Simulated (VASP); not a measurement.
## MnAl2: single point with PBE+U

Crystal: MnAl2.

```
Mn Al
1.0
     0.00000    2.87758    2.87758
     2.87758    0.00000    2.87758
     2.87758    2.87758    0.00000
Mn Al
1 2
Cartesian
  0.0000 0.0000 0.0000
  1.4388 1.4388 1.4388
  4.3164 4.3164 4.3164
```

```json
{
  "Program": "VASP 6.6.1",
  "Task": "single point",
  "Functional": "PBE",
  "Potentials or basis": "VASP PAW PBE potentials, release 64 (Mn_pv, Al)",
  "Cutoff": "500 eV",
  "k mesh": "5 × 5 × 5",
  "Occupations": "gaussian, width 0.0215 eV",
  "Spin": "no spin polarisation",
  "Hubbard terms": "Mn d U = 4.0 eV",
  "Dipole correction": "no",
  "Further INCAR settings": "ALGO = Normal; EDIFF = 1e-06; NBANDS = 16"
}
```

```json
{
 "Pressure": "2.4 GPa",
 "Band gap on the k mesh": "zero (an odd number of electrons rules out a gap without spin polarisation)"
}
```

Levels at points of the mesh, in eV from the Fermi level:
| k point | band 5 | band 6 | band 7 | band 8 | band 9 | band 10 | band 11 | band 12 | band 13 | band 14 |
| --- | --- | --- | --- | --- | --- | --- | --- | --- | --- | --- |
| (0.00, 0.00, 0.00) | -2.68 | -2.68 | -2.68 | 0.12 | 0.12 | 4.23 | 4.23 | 4.23 | 4.49 | 4.86 |

Eigenvalues of the final occupation matrices:
| site | spin | trace | eigenvalues |
| --- | --- | --- | --- |
| site 1 d | 1 | 2.66 | 0.25 0.25 0.72 0.72 0.72 |
| site 1 d | 2 | 2.66 | 0.25 0.25 0.72 0.72 0.72 |

It took 22 s on 1 thread of Intel Xeon 8259CL (shared host), peak memory 0.16 GiB.

Caveat: the k points lie up to 0.38 Å⁻¹ apart, too coarse for converged energies and pressures of a metal; the run has no spin polarisation; U without spin polarisation on a metal has little footing; the U is typed as a test and isn't derived for this compound. Spin polarisation is off, so any magnetic state and its effect on volume and gap are missing.
